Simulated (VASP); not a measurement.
Ta4Ge3: single point with PBE

Crystal: Ta4Ge3.

```
CELL_PARAMETERS angstrom
5.32688 0.00000 0.00000
0.00000 5.32688 0.00000
0.00000 0.00000 5.32688
ATOMIC_POSITIONS crystal
Ta 0.00000 0.00000 0.00000
Ta 0.50000 0.00000 0.00000
Ta 0.00000 0.50000 0.00000
Ta 0.00000 0.00000 0.50000
Ge 0.00000 0.50000 0.50000
Ge 0.50000 0.00000 0.50000
Ge 0.50000 0.50000 0.00000
```

The cell was generated, and may not be a known phase.

```
Program                : VASP 6.6.1
Task                   : single point
Functional             : PBE
Potentials or basis    : VASP PAW PBE potentials, release 64 (Ta_pv, Ge_d)
Cutoff                 : 500 eV
k mesh                 : 3 × 3 × 3
Occupations            : gaussian, width 0.2 eV
Spin                   : no spin polarisation
Dipole correction      : no
Further INCAR settings : ALGO = Normal; EDIFF = 1e-06; NBANDS = 52
```

- Pressure: 0.1 GPa
- Band gap on the k mesh: zero (bands 43 and 44 overlap by 0.35 eV)

Levels at points of the mesh, in eV from the Fermi level:
| k point | band 40 | band 41 | band 42 | band 43 | band 44 | band 45 |
| --- | --- | --- | --- | --- | --- | --- |
| (0.00, 0.00, 0.00) | 0.03 | 0.03 | 0.03 | 0.39 | 0.39 | 0.39 |

It took 43 s on 1 thread of Intel Xeon 8481C, on a shared host, peak memory 0.24 GiB.

Caveat: the k points lie up to 0.39 Å⁻¹ apart; spin-orbit coupling is left out, which moves the levels of the heavy elements.
